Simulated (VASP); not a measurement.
Set up this calculation in VASP 6.6.1, as the native input.

```
Task                   : single point
Functional             : LDA
Potentials or basis    : VASP PAW LDA potentials, release 64 (Zn, H)
Cutoff                 : 520 eV
k mesh                 : 4 × 3 × 3
Occupations            : gaussian, width 0.05 eV
Spin                   : no spin polarisation
Dipole correction      : no
Further INCAR settings : ALGO = Normal; EDIFF = 1e-07; NBANDS = 84
```

The structure of Zn12H (a cell with a defect) lies in POSCAR:

```
Zn12H
1.0
    5.3200000000      0.0000000000      0.0000000000
   -3.9900000000      6.9108830000      0.0000000000
    0.0000000000      0.0000000000      4.9369600000
Zn H
12 1
Direct
   -0.0172085436      0.0162106637      0.0257848960
    0.1580578942      0.2241017537      0.5296516480
   -0.0110648564      0.3487989885      0.0054229728
    0.1657566781      0.5629693051      0.5360734136
   -0.0231001315      0.6737126066     -0.0114068172
    0.1281240631      0.8746844651      0.4494630299
    0.4849712828      0.0130785024      0.0157833971
    0.6824247664      0.2516277587      0.4635889292
    0.4822327792      0.3474304224      0.0080677178
    0.6476054597      0.5520837207      0.5125619815
    0.4820348011      0.6784143213      0.0421370641
    0.6745801428      0.8834128721      0.5576611923
    0.4792186310      0.0151005306      0.6192347112
```

The input as run:

INCAR

```
SYSTEM = Zn12H
PREC = Accurate
ENCUT = 520
EDIFF = 1E-7
ISMEAR = 0
SIGMA = 0.05
LREAL = .False.
LASPH = .True.
NELM = 80
ALGO = Normal
ISIF = 2
LWAVE = .False.
LCHARG = .False.
NBANDS = 84
```

KPOINTS

```
regular mesh
0
Gamma
  4 3 3
  0 0 0
```

Potentials or basis: VASP PAW LDA potentials, release 64 (Zn, H).

Launch:

```sh
$ cat potpaw_LDA.64/Zn/POTCAR potpaw_LDA.64/H/POTCAR > POTCAR
$ mpirun -np 1 vasp_std > vasp.out
```

It gave:

```yaml
Pressure: -5.3 GPa
Largest_force: 0.026 eV/Å
Band_gap_on_the_k_mesh: zero (an odd number of electrons rules out a gap without spin polarisation)
```

Caveat: the k points lie up to 0.42 Å⁻¹ apart, too coarse for converged energies and pressures of a metal.

Wall time 3 min on 1 thread of Intel(R) Xeon(R) 6975P-C (Granite Rapids), on a shared host, peak memory 0.34 GiB.
